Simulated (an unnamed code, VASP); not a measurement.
# One calculation of Te2Mo, two programs

The input POSCAR:

```
Te2Mo
1.0
    3.5181997400      0.0000000000      0.0000000000
   -1.7590998700      3.0468503500      0.0000000000
    0.0000000000      0.0000000000     13.9735999500
Te Mo
4 2
Direct
    0.3333333333      0.6666666667      0.6210000000
    0.6666666667      0.3333333333      0.1210000000
    0.3333333333      0.6666666667      0.8790000000
    0.6666666667      0.3333333333      0.3790000000
    0.3333333333      0.6666666667      0.2500000000
    0.6666666667      0.3333333333      0.7500000000
```

The input INCAR.step1:

```
SYSTEM = Te2Mo
ALGO = Normal ; EDIFF = 1E-4
ENCUT = 520 ; GGA = PE
ISMEAR = 0 ; ISPIN = 2
LASPH = .True. ; LCHARG = .False.
LMAXMIX = 4 ; LREAL = .False.
LWAVE = .True. ; MAGMOM = 0 0 0 0 0 0
NBANDS = 39 ; NELM = 150
PREC = Accurate ; SIGMA = 0.05
```

The input INCAR.step2:

```
SYSTEM = Te2Mo
ALGO = Normal ; EDIFF = 1E-7
ENCUT = 520 ; ISIF = 2
ISMEAR = 0 ; ISPIN = 2
ISTART = 1 ; LASPH = .True.
LCHARG = .False. ; LMAXMIX = 4
LMIXTAU = .True. ; LORBIT = 11
LREAL = .False. ; LWAVE = .False.
MAGMOM = 0 0 0 0 0 0 ; METAGGA = R2SCAN
NBANDS = 39 ; NELM = 150
PREC = Accurate ; SIGMA = 0.05
```

File KPOINTS:

```
k-points
0
Gamma
  6 6 2
  0 0 0
```

Input for the unnamed code:

```yaml
crystal:
  lattice:
    - [3.51819974, 0.0, 0.0]
    - [-1.75909987, 3.04685035, 0.0]
    - [0.0, 0.0, 13.97359995]
  atoms:
    - { symbol: Te, position: [0.3333333333, 0.6666666667, 0.621] }
    - { symbol: Te, position: [0.6666666667, 0.3333333333, 0.121] }
    - { symbol: Te, position: [0.3333333333, 0.6666666667, 0.879] }
    - { symbol: Te, position: [0.6666666667, 0.3333333333, 0.379] }
    - { symbol: Mo, position: [0.3333333333, 0.6666666667, 0.25], spin: 2.0 }
    - { symbol: Mo, position: [0.6666666667, 0.3333333333, 0.75], spin: 2.0 }
basis:
  ecutwfc: 500
  ecutrho_ratio: 4
kpoints:
  mp_grid: { grid: [6, 6, 2] }
hamiltonian:
  xc: r2scan
  hubbard:
    sites:
      - { site: 4, l: d, u_eff: 0.0, starting_ns: [{ spin: up, occupation_matrix: s4up }, { spin: down, occupation_matrix: s4down }] }
      - { site: 5, l: d, u_eff: 0.0, starting_ns: [{ spin: up, occupation_matrix: s5up }, { spin: down, occupation_matrix: s5down }] }
    occupation_matrices:
      s4up:
        matrix:
          - [0.51972, -0.31211, -0.23756, -0.14136, 0.22623]
          - [-0.31211, 0.39256, -0.06242, -0.18008, -0.28529]
          - [-0.23756, -0.06242, 0.3831, 0.3857, 0.06334]
          - [-0.14136, -0.18008, 0.3857, 0.46547, 0.15356]
          - [0.22623, -0.28529, 0.06334, 0.15356, 0.23915]
      s4down:
        matrix:
          - [0.02, 0.0, 0.0, 0.0, 0.0]
          - [0.0, 0.02, 0.0, 0.0, 0.0]
          - [0.0, 0.0, 0.02, 0.0, 0.0]
          - [0.0, 0.0, 0.0, 0.02, 0.0]
          - [0.0, 0.0, 0.0, 0.0, 0.02]
      s5up:
        matrix:
          - [0.36266, -0.17087, 0.09081, -0.07597, -0.40607]
          - [-0.17087, 0.10558, -0.0269, 0.03646, 0.20671]
          - [0.09081, -0.0269, 0.94105, -0.08967, 0.09825]
          - [-0.07597, 0.03646, -0.08967, 0.04223, 0.07407]
          - [-0.40607, 0.20671, 0.09825, 0.07407, 0.54848]
      s5down:
        matrix:
          - [0.02, 0.0, 0.0, 0.0, 0.0]
          - [0.0, 0.02, 0.0, 0.0, 0.0]
          - [0.0, 0.0, 0.02, 0.0, 0.0]
          - [0.0, 0.0, 0.0, 0.02, 0.0]
          - [0.0, 0.0, 0.0, 0.0, 0.02]
    ns_hold: { iters: 12 }
scf:
  occupations: { method: gaussian, width: 0.05 }
  lower_state_search: "off"
  max_iter: 150
output:
  forces: true
  stress: true
  eigenvalues: true
  populations: true
  hubbard: { sites: [{ site: 4, l: d }, { site: 5, l: d }] }
  write_density: true
  write_potential: true
  elf: true
  volumetric_format: npy
magnetization:
  spin_polarized: true
```

Alike in both runs: task single point; functional r2SCAN; k mesh 6 × 6 × 2; occupations gaussian, width 0.05 eV; collinear spin.

```csv
,VASP,unnamed code
version,VASP 6.6.1,unnamed code
potentials or method,"VASP PAW PBE potentials, release 64 (Te, Mo_sv)","scalar-relativistic, plane waves, PAW"
plane-wave cutoff (eV),520,500
valence electrons in the cell,52,92
```

The unnamed code gave:

* gap on the k mesh at the Fermi level (eV): 0.94
* least direct gap on the mesh (eV): 1.12
* pressure (GPa): 2.2
* traceless stress, the component that is largest in VASP (GPa): -0.48
* rms of the force components (eV/Å): 0.035

Question: Estimate VASP's values.

Answer: gap on the k mesh at the Fermi level (eV): 0.94; least direct gap on the mesh (eV): 1.13; pressure (GPa): 2.4; traceless stress, the component that is largest in VASP (GPa): -0.42; rms of the force components (eV/Å): 0.023.

VASP's potentials were made for PBE, not for r2SCAN. Atom by atom the forces differ by 0.012 eV/Å (rms over components). VASP's potentials hold 52 valence electrons a cell and the unnamed code's 92, so a difference there can come from the potentials and not from the codes. The unnamed code's warnings: seeded moment not kept, specified occupation not kept, stability check not made, symmetry narrowed by occupation matrices.

Neither program's run includes spin-orbit coupling.

Run times:

- unnamed code: 75 s of wall time on 8 threads of an Arm Neoverse V2, started by `dft run input.yaml --threads 8 --pin off --max-ram 12288MiB --backend cpu --events-out ev --progress --plain --runs-dir out`.

Each run was timed once on a shared host, so it is rough. A time includes anything else that the run computed. The unnamed code was a development build. These times show the scale of the cost.
